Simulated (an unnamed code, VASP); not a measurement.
One calculation of TlGaPtC6N6, two programs

```
Tl Ga Pt C N
1.0
     0.00000    5.07200    5.07200
     5.07200    0.00000    5.07200
     5.07200    5.07200    0.00000
Tl Ga Pt C N
1 1 1 6 6
Direct
  0.75000 0.75000 0.75000
  0.50000 0.50000 0.50000
  0.00000 0.00000 0.00000
  0.81102 0.18898 0.18898
  0.18898 0.18898 0.81102
  0.81102 0.18898 0.81102
  0.18898 0.81102 0.81102
  0.81102 0.81102 0.18898
  0.18898 0.81102 0.18898
  0.69568 0.30432 0.30432
  0.30432 0.30432 0.69568
  0.69568 0.30432 0.69568
  0.30432 0.69568 0.69568
  0.69568 0.69568 0.30432
  0.30432 0.69568 0.30432
```

Alike in both runs: task relaxation of cell and atoms; functional PBE; k mesh 4 × 4 × 4; occupations gaussian, width 0.1 eV; no spin polarisation.

|  | VASP | unnamed code |
| --- | --- | --- |
| version | VASP 6.6.1 | unnamed code |
| potentials or method | VASP PAW PBE potentials, release 64 (Tl_d, Ga_d, Pt, C, N), cutoff 600 eV | scalar-relativistic, plane waves, PAW |
| valence electrons in the cell | 90 | 98 |

```tsv
	VASP	unnamed code	unnamed code less VASP
gap on the k mesh at the Fermi level, each at its own relaxed structure (eV)	none	none	-
relaxed volume (Å³/atom)	20.87	20.79	-0.088
relaxed length of the cell vector where the two differ most in proportion (Å)	7.622	7.611	-0.0107
```

A gap of «none» marks a metal or a gap that the smearing closes. VASP's potentials hold 90 valence electrons a cell and the unnamed code's 98, so a difference there can come from the potentials and not from the codes.

Spin-orbit coupling is off throughout. Noted on VASP's run: the standard files for N, O and F lose accuracy on very short bonds; the volume moved by over 15 %.

Run times:

- unnamed code: 129 s of wall time on 1 thread of an Arm Neoverse V2, started by `dft run input.yaml --threads 1 --pin off --max-ram 2560MiB --backend cpu --events-out ev --progress --plain --runs-dir out`.

Each run was timed once on a shared host, so it is rough. The unnamed code's time covers its whole relaxation, of 8 steps. The unnamed code was a development build.
